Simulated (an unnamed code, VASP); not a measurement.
**One calculation of Al8O, two programs**

File INCAR:

```
PREC     = Accurate       # precision mode
ENCUT    = 520            # plane-wave cutoff, eV
EDIFF    = 1E-6           # SCF threshold, eV
ISMEAR   = 0              # smearing method
SIGMA    = 0.15           # smearing width, eV
LREAL    = False          # projectors in reciprocal space
LASPH    = True           # aspherical terms in the spheres
NELM     = 120            # most SCF steps
ALGO     = Normal         # electronic algorithm
ISIF     = 2              # what is computed and relaxed
LWAVE    = False          # write WAVECAR
LCHARG   = False          # write CHGCAR
GGA      = PS             # functional
IVDW     = 12             # dispersion correction
NBANDS   = 25             # bands
GGA_COMPAT= False
```

The input KPOINTS:

```
regular mesh
0
Gamma
  8 8 8
```

Contents of POSCAR:

```
Al8O
1.0
    1.3949560582     -2.4161347672     -4.6470928961
    1.3949560582     -2.4161347672      4.6470928961
   -5.5798242330      0.0000000001      0.0000000000
Al O
8 1
Direct
    0.9583333333      0.7083333333      0.1666666667
    0.4583333333      0.2083333333      0.1666666667
    0.9583333333      0.7083333333      0.6666666667
    0.4583333333      0.2083333333      0.6666666667
    0.0416666667      0.2916666667      0.3333333333
    0.5416666667      0.7916666667      0.3333333333
    0.0416666667      0.2916666667      0.8333333333
    0.5416666667      0.7916666667      0.8333333333
    0.6666988329      0.3333654996      0.0000643325
```

Input for the unnamed code:

```yaml
crystal:
  lattice:
    - [1.3949560582, -2.4161347672, -4.6470928961]
    - [1.3949560582, -2.4161347672, 4.6470928961]
    - [-5.579824233, 1.0e-10, 0.0]
  atoms:
    - { symbol: Al, position: [0.9583333333, 0.7083333333, 0.1666666667] }
    - { symbol: Al, position: [0.4583333333, 0.2083333333, 0.1666666667] }
    - { symbol: Al, position: [0.9583333333, 0.7083333333, 0.6666666667] }
    - { symbol: Al, position: [0.4583333333, 0.2083333333, 0.6666666667] }
    - { symbol: Al, position: [0.0416666667, 0.2916666667, 0.3333333333] }
    - { symbol: Al, position: [0.5416666667, 0.7916666667, 0.3333333333] }
    - { symbol: Al, position: [0.0416666667, 0.2916666667, 0.8333333333] }
    - { symbol: Al, position: [0.5416666667, 0.7916666667, 0.8333333333] }
    - { symbol: O, position: [0.6666988329, 0.3333654996, 6.43325e-05] }
basis:
  ecutwfc: 420
kpoints:
  mp_grid: { grid: [8, 8, 8] }
hamiltonian:
  xc: pbesol
  pseudopotentials: { kind: paw, paw: { folder: soft_1 } }
  dispersion: d3bj
scf:
  occupations: { method: gaussian, width: 0.15 }
output:
  forces: true
  stress: true
  eigenvalues: true
  write_density: true
  write_potential: true
  elf: true
  volumetric_format: npy
```

Alike in both runs: task single point; functional PBEsol; dispersion D3(BJ); k mesh 8 × 8 × 8; occupations gaussian, width 0.15 eV; no spin polarisation.

|  | VASP | unnamed code |
| --- | --- | --- |
| version | VASP 6.6.1 | unnamed code |
| potentials or method | VASP PAW PBE potentials, release 64 (Al, O) | scalar-relativistic, plane waves, PAW |
| plane-wave cutoff (eV) | 520 | 420 |
| valence electrons in the cell | 30 | 30 |

```tsv
	VASP	unnamed code	unnamed code less VASP
gap on the k mesh at the Fermi level (eV)	none	none	-
pressure (GPa)	14.6	14.3	-0.26
traceless stress, the component that is largest in VASP (GPa)	-5.75	-5.56	+0.188
rms of the force components (eV/Å)	1.548	1.521	-0.0266
```

VASP's potentials were made for PBE, not for PBEsol, and the unnamed code warns of the same on its side. Atom by atom the forces differ by 0.028 eV/Å (rms over components). A gap of «none» marks a metal or a gap that the smearing closes.

Run times:

- unnamed code: 9 s of wall time on 4 threads of an Intel Xeon Platinum 8488C (Sapphire Rapids), started by `dft run input.yaml --threads 4 --pin off --max-ram 8192MiB --backend cpu --events-out ev --progress --plain --runs-dir out`.

Each run was timed once on a shared host, so it is rough. A time includes anything else that the run computed. The unnamed code was a development build.
